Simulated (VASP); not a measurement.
A run of VASP 6.6.1 is set up as follows.

INCAR

```
SYSTEM = NiO
ALGO = Normal
EDIFF = 1E-6
ENCUT = 600
GGA = PE
GGA_COMPAT = .FALSE.
ISIF = 2
ISMEAR = 0
LASPH = .TRUE.
LCHARG = .FALSE.
LREAL = .FALSE.
LWAVE = .FALSE.
NBANDS = 15
NELM = 120
PREC = Accurate
SIGMA = 0.02
```

KPOINTS

```
k-points
0
G
  18 18 18
  0 0 0
```

Contents of POSCAR:

```
NiO
1.0
    0.0000000000      2.0859016414      2.0859016414
    2.0859016414      0.0000000000      2.0859016414
    2.0859016414      2.0859016414      0.0000000000
Ni O
1 1
Direct
    0.0000000000      0.0000000000      0.0000000000
    0.5000000000      0.5000000000      0.5000000000
```

Potentials or basis: VASP PAW PBE potentials, release 64 (Ni, O).

Launch:

```bash
$ cat potpaw_PBE.64/Ni/POTCAR potpaw_PBE.64/O/POTCAR > POTCAR
$ mpirun -np 1 vasp_std > vasp.out
```

Q: Predict the pressure.

A: -1.8 GPa.

Q: Estimate the band gap on the k mesh.

A: Zero (bands 8 and 9 overlap by 2.83 eV).

Caveat: the run has no spin polarisation; semilocal functionals often make such compounds metallic where correlation or magnetic order opens a gap, which also shifts bond lengths. Spin polarisation is off, so any magnetic state and its effect on volume and gap are missing.

Run time: a run of the PBE single point behind this (2 atoms in its input) needed 1.8 min of wall time on one MPI rank of Intel Xeon (Emerald Rapids). The host was shared with other jobs, which can slow a run.
